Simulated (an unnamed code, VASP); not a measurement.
# CaPb3S4: VASP beside the unnamed code

The input POSCAR:

```
CaPb3S4
1.0
    5.9227748466      0.0000000000      0.0000000000
    0.0000000000      5.9227748466      0.0000000000
    0.0000000000      0.0000000000      5.9227748466
Pb S Ca
3 4 1
Direct
    0.5000000000      0.0000000000      0.0000000000
    0.0000000000      0.5000000000      0.0000000000
    0.0000000000      0.0000000000      0.5000000000
    0.0000000000      0.5000000000      0.5000000000
    0.5000000000      0.0000000000      0.5000000000
    0.5000000000      0.5000000000      0.0000000000
    0.0000000000      0.0000000000      0.0000000000
    0.5000000000      0.5000000000      0.5000000000
```

Contents of INCAR.step1:

```
SYSTEM = CaPb3S4
PREC = Accurate ; ENCUT = 520
ISMEAR = 0 ; SIGMA = 0.01
LREAL = .FALSE. ; LASPH = .TRUE.
NELM = 60 ; NBANDS = 48
GGA = PE ; ALGO = Normal
EDIFF = 1E-4 ; LWAVE = .TRUE.
LCHARG = .FALSE.
```

File INCAR.step2:

```
SYSTEM = CaPb3S4
PREC = Accurate ; ENCUT = 520
EDIFF = 1E-6 ; ISMEAR = 0
SIGMA = 0.01 ; LREAL = .FALSE.
LASPH = .TRUE. ; NELM = 60
ALGO = Normal ; ISIF = 2
LWAVE = .FALSE. ; LCHARG = .FALSE.
METAGGA = R2SCAN ; LMIXTAU = .TRUE.
NBANDS = 48 ; ISTART = 1
```

File KPOINTS:

```
regular mesh
0
G
  4 4 4
  0 0 0
```

Input for the unnamed code:

```yaml
crystal:
  lattice:
    - [5.9227748466, 0.0, 0.0]
    - [0.0, 5.9227748466, 0.0]
    - [0.0, 0.0, 5.9227748466]
  atoms:
    - { symbol: Pb, position: [0.5, 0.0, 0.0] }
    - { symbol: S, position: [0.0, 0.5, 0.5] }
    - { symbol: Pb, position: [0.0, 0.5, 0.0] }
    - { symbol: S, position: [0.5, 0.0, 0.5] }
    - { symbol: Pb, position: [0.0, 0.0, 0.5] }
    - { symbol: S, position: [0.5, 0.5, 0.0] }
    - { symbol: Ca, position: [0.5, 0.5, 0.5] }
    - { symbol: S, position: [0.0, 0.0, 0.0] }
kpoints:
  mp_grid: { grid: [4, 4, 4] }
  band_path:
    path: [[0.0, 0.0, 0.0], [0.0, 0.5, 0.0], [0.5, 0.5, 0.0], [0.5, 0.5, 0.5]]
    npoints: 1
hamiltonian:
  xc: r2scan
scf:
  occupations: { method: fixed }
  n_extra_bands: 6
output:
  forces: true
  stress: true
  eigenvalues: true
```

Alike in both runs: task single point; functional r2SCAN; k mesh 4 × 4 × 4; no spin polarisation.

|  | VASP | unnamed code |
| --- | --- | --- |
| version | VASP 6.6.1 | unnamed code |
| potentials or method | VASP PAW PBE potentials, release 64 (Pb_d, S, Ca_sv) | plane waves, PAW |
| plane-wave cutoff (eV) | 520 | 500 |
| occupations | gaussian, width 0.01 eV | fixed |
| valence electrons in the cell | 76 | 76 |

|  | VASP | unnamed code | unnamed code less VASP |
| --- | --- | --- | --- |
| gap on the k mesh at the Fermi level (eV) | 0.69 | 0.68 | -0.009 |
| pressure (GPa) | 0.0 | 0.0 | -0.02 |

VASP's potentials were made for PBE, not for r2SCAN.

Spin-orbit coupling is off throughout.

Time and hardware:

|  | VASP | unnamed code |
| --- | --- | --- |
| wall time | not given | 8.4 s |
| run on | 1 core | 2 threads |
| processor | virtual AMD Turin | Arm Neoverse V2 |
| launch command | `mpirun -np 1 vasp_std > vasp.out` | `dft run input.yaml --threads 2 --pin off --max-ram 3686MiB --backend cpu --events-out ev --progress --plain --runs-dir out` |

Each run was timed once on a shared host, so it is rough. A time includes anything else that the run computed. The unnamed code was a development build.
